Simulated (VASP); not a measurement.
# Rh in VASP: notebook

The runs below take Rh through single point, relaxation of cell and atoms, with PBE.

Program: VASP 6.6.1. These are calculated values, not measurements. Logs are shortened: lines on timing, memory, paths and dates and some standing lists are left out, and cuts for length are marked.

## Step 1: The cell of the first run

The cell holds a slab with vacuum, 1 atom: a = 2.551 Å, b = 2.551 Å, c = 16.000 Å, α = 90.00°, β = 90.00°, γ = 120.00°.

## Step 2: Single point, PBE

The input, INCAR:

```
PREC = Accurate
ENCUT = 400
EDIFF = 1E-6
ISMEAR = -1
SIGMA = 0.02
LREAL = F
LASPH = T
NELM = 120
ALGO = Normal
ISIF = 2
LWAVE = F
LCHARG = T
LDIPOL = T
IDIPOL = 3
DIPOL = 0.5 0.5 0.500
GGA = PE
LELF = T
LVHAR = T
LVACPOTAV = T
NBANDS = 14
GGA_COMPAT = F
NELMDL = -8
```

The input, KPOINTS:

```
regular mesh
0
Gamma
  15 15 1
```

The input, POSCAR:

```
Rh
1.0
    2.5514810082      0.0000000000      0.0000000000
   -1.2757405041      2.2096473704      0.0000000000
    0.0000000000      0.0000000000     16.0000000000
Rh
1
Direct
    0.0000000000      0.0000000000      0.5000000000
```

Potentials or basis: VASP PAW PBE potentials, release 64 (Rh_pv).

Started as:

```bash
> cat potpaw_PBE.64/Rh_pv/POTCAR > POTCAR
> mpirun -np 1 vasp_std > vasp.out
```

OUTCAR:

```text
PREC = Accurate
   ENCUT = 400
   EDIFF = 1E-6
   ISMEAR = -1
   LREAL = F
   LASPH = T
   NELM = 120
   ISIF = 2
   GGA = PE
   NELMDL = -8

 ion  position               nearest neighbor table
   1  0.000  0.000  0.500-

  LATTYP: Found a hexagonal cell.
 ALAT       =     2.5514810082
 C/A-ratio  =     6.2708677621

  Lattice vectors:

 A1 = (   2.5514810082,   0.0000000000,   0.0000000000)
 A2 = (  -1.2757405041,   2.2096473704,   0.0000000000)
 A3 = (   0.0000000000,   0.0000000000,  16.0000000000)

Analysis of symmetry for initial positions (statically):
=====================================================================
 Subroutine PRICEL returns:
 Original cell was already a primitive cell.

 Routine SETGRP: Setting up the symmetry group for a
 hexagonal supercell.

 Subroutine GETGRP returns: Found 24 space group operations
 (whereof 24 operations were pure point group operations)
 out of a pool of 24 trial point group operations.

The static configuration has the point symmetry D_6h.

Analysis of symmetry for dynamics (positions and initial velocities):
=====================================================================
 Subroutine PRICEL returns:
 Original cell was already a primitive cell.

 Routine SETGRP: Setting up the symmetry group for a
 hexagonal supercell.

 Subroutine GETGRP returns: Found 24 space group operations
 (whereof 24 operations were pure point group operations)
 out of a pool of 24 trial point group operations.

The dynamic configuration has the point symmetry D_6h.

 Subroutine INISYM returns: Found 24 space group operations
 (whereof 24 operations are pure point group operations),
 and found     1 'primitive' translations

----------------------------------------------------------------------------------------

                                     Primitive cell

  volume of cell :      90.2060

  direct lattice vectors                    reciprocal lattice vectors
     2.551481008  0.000000000  0.000000000     0.391929235  0.226280449  0.000000000
    -1.275740504  2.209647370  0.000000000     0.000000000  0.452560899  0.000000000
     0.000000000  0.000000000 16.000000000     0.000000000  0.000000000  0.062500000

  length of vectors
     2.551481008  2.551481008 16.000000000     0.452560899  0.452560899  0.062500000

  position of ions in fractional coordinates (direct lattice)
     0.000000000  0.000000000  0.500000000

  ion indices of the primitive-cell ions
   primitive index   ion index
                 1           1

----------------------------------------------------------------------------------------

 KPOINTS: regular mesh

Automatic generation of k-mesh.
 Grid dimensions read from file:
 generate k-points for:   15   15    1

 Generating k-lattice:

  Cartesian coordinates                     Fractional coordinates (reciprocal lattice)
     0.026128616  0.015085363  0.000000000     0.066666667  0.000000000  0.000000000
     0.000000000  0.030170727  0.000000000     0.000000000  0.066666667  0.000000000
     0.000000000  0.000000000  0.062500000     0.000000000  0.000000000  1.000000000

  Length of vectors
     0.030170727  0.030170727  0.062500000

  Shift w.r.t. Gamma in fractional coordinates (k-lattice)
     0.000000000  0.000000000  0.000000000

 Subroutine IBZKPT returns following result:
 ===========================================

 Found     27 irreducible k-points:

 Following reciprocal coordinates:
            Coordinates               Weight
  0.000000  0.000000  0.000000      1.000000
  0.066667  0.000000  0.000000      6.000000
  0.133333  0.000000  0.000000      6.000000
  0.200000  0.000000  0.000000      6.000000
  0.266667  0.000000  0.000000      6.000000
  0.333333  0.000000  0.000000      6.000000
[... 16 lines left out ...]
  0.333333  0.200000  0.000000     12.000000
  0.400000  0.200000  0.000000      6.000000
 [... further k-points ...]
   k-points           NKPTS =     27   k-points in BZ     NKDIM =     27   number of bands    NBANDS=     14
   number of dos      NEDOS =    301   number of ions     NIONS =      1
   total plane-waves  NPLWV =  34992
   dimension x,y,z NGX =    18 NGY =   18 NGZ =  108
   dimension x,y,z NGXF=    36 NGYF=   36 NGZF=  216
   ions per type =               1
   NGX,Y,Z   is equivalent  to a cutoff of  11.73, 11.73, 11.22 a.u.
   NGXF,Y,Z  is equivalent  to a cutoff of  23.46, 23.46, 22.44 a.u.
 SYSTEM =  unknown system
   PREC   = accura    normal or accurate (medium, high low for compatibility)
   ISTART =      0    job   : 0-new  1-cont  2-samecut
   ICHARG =      2    charge: 1-file 2-atom 10-const
   ISPIN  =      1    spin polarized calculation?
   LNONCOLLINEAR =      F non collinear calculations
   LSORBIT =      F    spin-orbit coupling
   LASPH  =      T    aspherical Exc in radial PAW
   ENCUT  =  400.0 eV  29.40 Ry    5.42 a.u.   4.16  4.16 26.09*2*pi/ulx,y,z
   NELM   =    120;   NELMIN=  2; NELMDL= -8     # of ELM steps
   EDIFF  = 0.1E-05   stopping-criterion for ELM
   LREAL  =      F    real-space projection
   EDIFFG = 0.1E-04   stopping-criterion for IOM
   NSW    =      0    number of steps for IOM
   IBRION =     -1    ionic relax: 0-MD 1-quasi-New 2-CG
   NFREE  =      0    steps in history (QN), initial steepest desc. (CG)
   ISIF   =      2    stress and relaxation
   ISYM   =      2    0-nonsym 1-usesym 2-fastsym
   POTIM  = 0.5000    time-step for ionic-motion
   TEBEG  =    0.0;   TEEND  =   0.0 temperature during run
   PSTRESS=    0.0 pullay stress
   NELECT =      15.0000    total number of electrons
   NUPDOWN=      -1.0000    fix difference up-down
   EMIN   =  10.00;   EMAX   =-10.00  energy-range for DOS
   EFERMI =   0.00;   METHOD = LEGACY
   ISMEAR =    -1;   SIGMA  =   0.02  broadening in eV -4-tet -1-fermi 0-gaus
   EFERMI_NEDOS =   21; number of points for ismear=-14 and -15
   IALGO  =     38    algorithm
   IMIX   =      4    mixing-type and parameters
     AMIX     =   0.40;   BMIX     =  1.00
     AMIX_MAG =   1.60;   BMIX_MAG =  1.00
  volume/ion in A,a.u.               =      90.21       608.74
  Fermi-wavevector in a.u.,A,eV,Ry     =   0.900244  1.701214 11.026691  0.810439
  Thomas-Fermi vector in A             =   2.023177
   LORBIT       =      0    0 simple, 1 ext, 2 COOP (PROOUT), +10 PAW based schemes
   GGA     = PE    functional components
   LHFCALC =     F    Hartree Fock is set to
   AEXX    =    0.0000 exact exchange contribution
   IVDW    =     0    specifies the selected vdW correction
   LEPSILON=     F    determine dielectric tensor
   LRPA    =     F    only Hartree local field effects (RPA)
 non-spin polarized calculation
  energy-cutoff  :      400.00
  volume of cell :       90.21
 maximum number of plane-waves:      1666
 NGX is ok and might be reduce to    18
   NGX =  9   NGY =  9   NGZ = 53

 dipolmoment           0.000000      0.000000     -0.000000 electrons x Angstroem

 number of electron      15.0000002 magnetization

 dipolmoment           0.000000      0.000000      0.000000 electrons x Angstroem

 Free energy of the ion-electron system (eV)
  ---------------------------------------------------
  ext. energy  EPLUGINS =         0.00000000
  ---------------------------------------------------
  free energy    TOTEN  =        -5.57581590 eV

  energy without entropy =       -5.56997584  energy(sigma->0) =       -5.57289587

 E-fermi :  -3.3032     XC(G=0):  -3.2137

 val. band max:       -3.3149828216   @ k =   0.2667   0.2667   0.0000
 cond. band min:      -3.3028346222   @ k =   0.3333   0.2000   0.0000
 fundamental gap:      0.0121481995
 Fermi energy:        -3.3032385764

 k-point     1 :       0.0000    0.0000    0.0000
  band No.  band energies     occupation
      1     -48.9742      2.00000
      2     -48.9688      2.00000
      3     -48.9688      2.00000
      4      -8.8847      2.00000
      5      -5.5441      2.00000
      6      -5.5441      2.00000
      7      -5.0771      2.00000
      8      -2.5901      0.00000
      9      -2.5901      0.00000
     10      -1.6592      0.00000
     11       2.3568      0.00000
     12       3.0552      0.00000
     13       3.5030      0.00000
     14       5.5649      0.00000

 k-point     2 :       0.0667    0.0000    0.0000
  band No.  band energies     occupation
      1     -49.0114      2.00000
      2     -48.9791      2.00000
      3     -48.9685      2.00000
      4      -8.6877      2.00000
      5      -5.6529      2.00000
      6      -5.4007      2.00000
      7      -5.0009      2.00000
      8      -3.1545      0.00118
      9      -2.6263      0.00000
     10      -1.0854      0.00000
     11       2.4889      0.00000
     12       3.2164      0.00000
     13       3.6340      0.00000
     14       5.7287      0.00000

 k-point     3 :       0.1333    0.0000    0.0000
  band No.  band energies     occupation
      1     -49.1292      2.00000
      2     -49.0067      2.00000
      3     -48.9521      2.00000
      4      -8.1634      2.00000
      5      -5.8843      2.00000
      6      -4.9810      2.00000
      7      -4.7755      2.00000
      8      -3.9897      2.00000
      9      -2.7272      0.00000
     10      -0.1895      0.00000
     11       2.8849      0.00000
     12       3.6865      0.00000
     13       4.0270      0.00000
     14       6.2090      0.00000

 k-point     4 :       0.2000    0.0000    0.0000
  band No.  band energies     occupation
      1     -49.3005      2.00000
      2     -49.0473      2.00000
      3     -48.9280      2.00000
      4      -7.6723      2.00000
      5      -5.8325      2.00000
      6      -4.7889      2.00000
      7      -4.4036      2.00000
      8      -4.3227      2.00000
      9      -2.8726      0.00000
     10       0.8001      0.00000
     11       3.5438      0.00000
     12       4.4368      0.00000
     13       4.6820      0.00000
     14       6.9776      0.00000

 k-point     5 :       0.2667    0.0000    0.0000
  band No.  band energies     occupation
      1     -49.4939      2.00000
      2     -49.0933      2.00000
      3     -48.9000      2.00000
      4      -7.7554      2.00000
      5      -5.4865      2.00000
      6      -5.0054      2.00000
      7      -3.8237      2.00000
      8      -3.4943      1.99986
      9      -3.0350      0.00000
     10       1.9047      0.00000
     11       4.4635      0.00000
[... 276 lines left out ...]
 k-point    22 :       0.2667    0.2000    0.0000
  band No.  band energies     occupation
      1     -49.7209      2.00000
      2     -49.3174      2.00000
      3     -48.8470      2.00000
      4      -7.0269      2.00000
      5      -6.0702      2.00000
      6      -5.1245      2.00000
      7      -4.0784      2.00000
      8      -3.3666      1.91916
      9       1.1161      0.00000
     10       4.9212      0.00000
     11       7.2538      0.00000
     12       8.3723      0.00000
     13       8.3771      0.00000
     14      10.2280      0.00000

 k-point    23 :       0.3333    0.2000    0.0000
  band No.  band energies     occupation
      1     -49.7747      2.00000
      2     -49.3766      2.00000
      3     -48.8336      2.00000
      4      -7.2004      2.00000
      5      -6.1682      2.00000
      6      -4.3924      2.00000
      7      -4.3471      2.00000
      8      -3.3028      0.98990
      9       2.8779      0.00000
     10       6.3913      0.00000
     11       7.7798      0.00000
     12       8.9997      0.00000
     13       9.8370      0.00000
     14      10.0422      0.00000

 k-point    24 :       0.4000    0.2000    0.0000
  band No.  band energies     occupation
      1     -49.7929      2.00000
      2     -49.3980      2.00000
      3     -48.8287      2.00000
      4      -7.2652      2.00000
      5      -6.1959      2.00000
      6      -4.4466      2.00000
      7      -4.0202      2.00000
      8      -3.3643      1.90973
      9       4.0138      0.00000
     10       6.5307      0.00000
     11       7.3920      0.00000
     12       9.5101      0.00000
     13      10.5569      0.00000
     14      11.0101      0.00000

 [... further k-points ...]
[... 5 lines left out ...]
  --------------------------------------------------------------------------------------
  -------------------------------------------------------------------------------------
  Total       -0.1205682     -0.1205682     -0.1151277      0.0000000      0.0000000      0.0000000
  in kB       -2.1414510     -2.1414510     -2.0448201      0.0000000      0.0000000      0.0000000
  external PRESSURE =      -2.1092407 kB  Pullay stress =       0.0000000 kB

 VOLUME and BASIS-vectors are now :
 -----------------------------------------------------------------------------
  energy-cutoff  :      400.00
  volume of cell :       90.21
      direct lattice vectors                 reciprocal lattice vectors
     2.551481008  0.000000000  0.000000000     0.391929235  0.226280449  0.000000000
    -1.275740504  2.209647370  0.000000000     0.000000000  0.452560899  0.000000000
     0.000000000  0.000000000 16.000000000     0.000000000  0.000000000  0.062500000

 POSITION                                       TOTAL-FORCE (eV/Angst)
 -----------------------------------------------------------------------------------
      0.00000      0.00000      8.00000        -0.000000      0.000000      0.000000
 -----------------------------------------------------------------------------------
    total drift:                                0.000000      0.000000      0.000000

  FREE ENERGIE OF THE ION-ELECTRON SYSTEM (eV)
  ---------------------------------------------------
  free  energy   TOTEN  =        -5.5758159012 eV

  energy  without entropy=       -5.5699758427  energy(sigma->0) =       -5.57289587

 vacuum level on the upper side and lower side of the slab         2.709         2.709
```

Run time: 43 s. Hardware: 1 thread of Intel Xeon 8481C, shared host; peak memory 0.18 GiB.

What came out:

| Quantity | Value |
| --- | --- |
| Free energy | -5.5758 eV |
| Band gap on the k mesh | zero (an odd number of electrons rules out a gap without spin polarisation) |

## Step 3: Relaxation of cell and atoms, PBE

This run uses another cell than the first one.

The input, INCAR:

```
SYSTEM = Rh
PREC = Accurate ; ENCUT = 500
EDIFF = 1E-7 ; ISMEAR = -1
SIGMA = 0.02 ; LREAL = .False.
LASPH = .True. ; NELM = 120
ALGO = Normal ; ISIF = 3
LWAVE = .False. ; LCHARG = .False.
LDIPOL = .True. ; IDIPOL = 3
DIPOL = 0.5 0.5 0.462 ; GGA = PE
IBRION = 2 ; NSW = 32
EDIFFG = -0.01 ; GGA_COMPAT = .False.
NELMIN = 4 ; NELMDL = -8
```

The input, KPOINTS:

```
Automatic mesh
0
Gamma
  15 15 1
  0 0 0
```

The input, POSCAR:

```
Rh
1.0
    2.5514810082      0.0000000000      0.0000000000
   -1.2757405041      2.2096473704      0.0000000000
    0.0000000000      0.0000000000     23.8000000000
Rh
1
Direct
    0.0000000000      0.0000000000      0.4621848740
```

Potentials or basis: VASP PAW PBE potentials, release 64 (Rh_pv).

Started as:

```bash
> cat potpaw_PBE.64/Rh_pv/POTCAR > POTCAR
> mpirun -np 1 vasp_std > vasp.out
```

It took 69 s on 1 thread of Intel Xeon 8481C, shared host; peak memory 0.25 GiB.

Results (log left out):

* Free energy: -5.5781 eV
* Band gap on the k mesh: zero (an odd number of electrons rules out a gap without spin polarisation)

Final structure:
```cif
data_structure
_symmetry_space_group_name_H-M 'P 1'
_symmetry_Int_Tables_number 1
_cell_length_a 2.5515
_cell_length_b 2.5515
_cell_length_c 23.8000
_cell_angle_alpha 90.000
_cell_angle_beta 90.000
_cell_angle_gamma 120.000
_cell_volume 134.18
loop_
_atom_site_label
_atom_site_type_symbol
_atom_site_fract_x
_atom_site_fract_y
_atom_site_fract_z
_atom_site_occupancy
Rh1 Rh 0.00000 0.00000 0.46218 1
```

Levels at points of the mesh, in eV from the Fermi level:
| k point | band 6 | band 7 | band 8 | band 9 | band 10 | band 11 |
| --- | --- | --- | --- | --- | --- | --- |
| (0.00, 0.00, 0.00) | -2.24 | -1.77 | 0.71 | 0.71 | 1.64 | 5.71 |
